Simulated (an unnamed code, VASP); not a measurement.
## Ta2N: VASP beside the unnamed code

```xyz
3
Lattice="3.1129 0.0000 0.0000 -1.5564 2.6958 0.0000 0.0000 0.0000 4.8698" Properties=species:S:1:pos:R:3 pbc="T T T"
Ta    1.5564    0.8986    3.6294
Ta    0.0000    1.7972    1.2404
N     0.0000    0.0000    0.0000
```

Alike in both runs: task single point; functional LDA; k mesh 6 × 6 × 4; occupations gaussian, width 0.1 eV; no spin polarisation.

|  | VASP | unnamed code |
| --- | --- | --- |
| version | VASP 6.6.1 | unnamed code |
| potentials or method | VASP PAW LDA potentials, release 64 (Ta_pv, N) | scalar-relativistic, plane waves, PAW |
| plane-wave cutoff (eV) | 520 | 420 |
| valence electrons in the cell | 27 | 31 |

```tsv
	VASP	unnamed code	unnamed code less VASP
gap on the k mesh at the Fermi level (eV)	none	none	-
pressure (GPa)	-13.1	-14.4	-1.28
traceless stress, the component that is largest in VASP (GPa)	-0.34	-0.24	+0.102
rms of the force components (eV/Å)	0.310	0.326	+0.0167
```

The unnamed code warns that its potentials were made for another functional, while VASP's fit it. LDA's correlation is that of Perdew and Zunger in VASP and of Perdew and Wang (1992) in the unnamed code. Atom by atom the forces differ by 0.017 eV/Å (rms over components). A gap of «none» marks a metal or a gap that the smearing closes. VASP's potentials hold 27 valence electrons a cell and the unnamed code's 31, so a difference there can come from the potentials and not from the codes.

The k mesh is coarse, so the values compare programs but aren't converged. Neither program's run includes spin-orbit coupling.

How long it took:

|  | VASP | unnamed code |
| --- | --- | --- |
| wall time | not given | 0.46 s |
| run on | 1 core | 4 threads |
| processor | AMD EPYC 7R13 (Zen 3) | Arm Neoverse V2 |
| launch command | `mpirun -np 1 vasp_std > vasp.out` | `dft run input.yaml --threads 4 --pin off --max-ram 10240MiB --backend cpu --events-out ev --progress --plain --runs-dir out` |

Each run was timed once on a host shared with other jobs, which can slow it. A time includes anything else that the run computed. The unnamed code was a development build.
